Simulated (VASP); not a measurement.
Input of a VASP 6.6.1 run:

File INCAR:

```
PREC = Accurate ; ENCUT = 400
EDIFF = 1E-6 ; ISMEAR = -1
SIGMA = 0.15 ; LREAL = False
LASPH = True ; NELM = 120
ALGO = Normal ; ISIF = 2
LWAVE = False ; LCHARG = True
GGA = PS ; LELF = True
LVHAR = True ; NBANDS = 106
GGA_COMPAT = False ; NELMDL = -8
```

KPOINTS

```
Automatic mesh
0
Gamma
  2 2 1
```

File POSCAR:

```
Zr8Si8Te8H
1.0
    7.3800000000      0.0000000000      0.0000000000
    0.0000000000      7.3800000000      0.0000000000
    0.0000000000      0.0000000000     19.3612000000
Zr Si Te H
8 8 8 1
Direct
    0.0182681572      0.2394154472      0.1588614859
    0.3870941734      0.2236668022      0.3382696837
    0.0178410569      0.7392695122      0.1596448051
    0.3918371274      0.7236909214      0.3348903994
    0.5188653117      0.2389880759      0.1597498089
    0.8900176152      0.2233096206      0.3404260067
    0.5175672087      0.7392039295      0.1597324546
    0.8921201897      0.7236016260      0.3391324401
    0.0000000000      0.0000000000      0.0516496911
    0.2500000000      0.2500000000      0.0516496911
    0.0000000000      0.5000000000      0.0516496911
    0.2500000000      0.7500000000      0.0516496911
    0.5000000000      0.0000000000      0.0516496911
    0.7500000000      0.2500000000      0.0516496911
    0.5000000000      0.5000000000      0.0516496911
    0.7500000000      0.7500000000      0.0516496911
    0.1464722222      0.4738303523      0.4070443981
    0.2769486450     -0.0140269648      0.2274444766
    0.1470046070      0.9671898374      0.4065067248
    0.2767741192      0.4823752033      0.2273248559
    0.6423029810      0.4727512195      0.4077980704
    0.7775602981     -0.0165318428      0.2284367188
    0.6424654472      0.9689686992      0.4074074954
    0.7776411924      0.4857682927      0.2281910212
    0.9261172087      1.2049665312      0.4358461252
```

Potentials or basis: VASP PAW PBE potentials, release 64 (Zr_sv, Si, Te, H).

Launch:

```console
$ cat potpaw_PBE.64/Zr_sv/POTCAR potpaw_PBE.64/Si/POTCAR potpaw_PBE.64/Te/POTCAR potpaw_PBE.64/H/POTCAR > POTCAR
$ mpirun -np 1 vasp_std > vasp.out
```

**Question.** What does it give for the band gap on the k mesh?

**Answer.** Zero (an odd number of electrons rules out a gap without spin polarisation).

**Question.** Estimate the largest force.

**Answer.** 0.465 eV/Å.

Forces in eV/Å, atoms in the order of the input:
```
Zr   0.039  0.000 -0.066
Zr  -0.180  0.113  0.058
Zr   0.015  0.003 -0.042
Zr  -0.196  0.052  0.055
Zr   0.002  0.002 -0.048
Zr  -0.235  0.081 -0.006
Zr   0.013  0.004 -0.062
Zr  -0.221  0.124  0.053
Si   0.057 -0.269 -0.040
Si   0.463 -0.041 -0.013
Si   0.057 -0.187 -0.033
Si   0.445 -0.040  0.026
Si   0.076 -0.228 -0.004
Si   0.425 -0.034 -0.024
Si   0.071 -0.232 -0.007
Si   0.436 -0.034  0.026
Te  -0.206  0.094  0.153
Te  -0.032  0.043 -0.118
Te  -0.241  0.136  0.148
Te  -0.041  0.025 -0.107
Te  -0.244  0.092  0.129
Te  -0.027  0.038 -0.106
Te  -0.219  0.104  0.130
Te  -0.044  0.028 -0.101
H   -0.211  0.128  0.000
```

Caveat: the k points lie up to 0.43 Å⁻¹ apart, too coarse for converged energies and pressures of a metal; the PAW data sets were made with another functional, which shifts forces and pressure a little; spin-orbit coupling is left out, which moves the levels of the heavy elements.

Cost: the PBEsol single point behind this (25 atoms in its input) took 20 min of wall time on one MPI rank of Intel Xeon Platinum 8375C (Ice Lake). The host was shared with other jobs, which can slow a run.
